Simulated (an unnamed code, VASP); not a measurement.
# Two plane-wave programs on ZnO

Contents of INCAR:

```
SYSTEM = ZnO
AGGAC = 0.0 ; ALDAC = 0.0
ALGO = Normal ; EDIFF = 1E-6
EDIFFG = -0.01 ; ENCUT = 600
GGA = PE ; IBRION = 2
ISIF = 3 ; ISMEAR = -1
LASPH = .True. ; LCHARG = .False.
LREAL = .False. ; LWAVE = .False.
NELM = 100 ; NSW = 60
PREC = Accurate ; SIGMA = 0.05
```

Contents of KPOINTS:

```
k-points
0
Gamma
  9 9 5
  0 0 0
```

POSCAR

```
ZnO
1.0
    3.2493080000      0.0000000000      0.0000000000
   -1.6246540000      2.8139832727      0.0000000000
    0.0000000000      0.0000000000      5.2057090000
Zn O
2 2
Direct
    0.6666666667      0.3333333333      0.0000000000
    0.3333333333      0.6666666667      0.5000000000
    0.3333333333      0.6666666667      0.8790100000
    0.6666666667      0.3333333333      0.3790100000
```

input.yaml

```yaml
crystal:
  lattice:
    - [3.249308, 0.0, 0.0]
    - [-1.624654, 2.8139832727, 0.0]
    - [0.0, 0.0, 5.205709]
  atoms:
    - { symbol: Zn, position: [0.6666666667, 0.3333333333, 0.0] }
    - { symbol: Zn, position: [0.3333333333, 0.6666666667, 0.5] }
    - { symbol: O, position: [0.3333333333, 0.6666666667, 0.87901] }
    - { symbol: O, position: [0.6666666667, 0.3333333333, 0.37901] }
hamiltonian:
  xc: { exchange: pbe, correlation: none }
  pseudopotentials: { kind: paw }
kpoints:
  mp_grid: { grid: [9, 9, 5] }
scf:
  occupations: { method: fermi_dirac, width: 0.05 }
output:
  forces: true
  stress: true
relax:
  f_tol: 0.01
  max_steps: 40
  cell: { stress_tol: 0.05 }
```

Alike in both runs: task relaxation of cell and atoms; functional PBE exchange alone; k mesh 9 × 9 × 5; occupations fermi-dirac, width 0.05 eV; no spin polarisation.

|  | VASP | unnamed code |
| --- | --- | --- |
| version | VASP 6.6.1 | unnamed code |
| potentials or method | VASP PAW PBE potentials, release 64 (Zn, O) | unnamed-code PAW |
| plane-wave cutoff (eV) | 600 | 420 |
| valence electrons in the cell | 36 | 36 |

VASP gave:

```
relaxed volume (Å³/atom)                                     : 13.97
relaxed cell length with the largest relative difference (Å) : 5.532
```

Task: Estimate the unnamed code's values.

Result: Relaxed volume (Å³/atom): 13.90; relaxed cell length with the largest relative difference (Å): 5.523.

VASP's potentials were made for PBE, not for PBE exchange alone.

Noted on VASP's run: the volume moved by over 15 %. Noted on the unnamed code's run: the volume moved by over 15 %; odd divisions of the mesh miss points on the zone boundary, where band edges often lie, so the gap on the mesh can be too wide; the plane-wave basis is chosen anew once the cell has moved, so the energies of steps on either side of that aren't comparable.

Cost of the runs:

|  | VASP | unnamed code |
| --- | --- | --- |
| wall time | not given | 11 s |
| run on | 1 core | 2 threads |
| processor | Intel Xeon 6975P-C (Granite Rapids) | Intel Xeon 6975P-C (Granite Rapids) |
| launch command | `mpirun -np 1 vasp_std > vasp.out` | `dft run input.yaml --threads 2 --pin off --max-ram 5120MiB --backend cpu --events-out ev --progress --plain --runs-dir out` |

Each run was timed once on a shared host, so it is rough. The unnamed code's time covers its whole relaxation, of 10 steps. The unnamed code was a development build. These times show the scale of the cost.
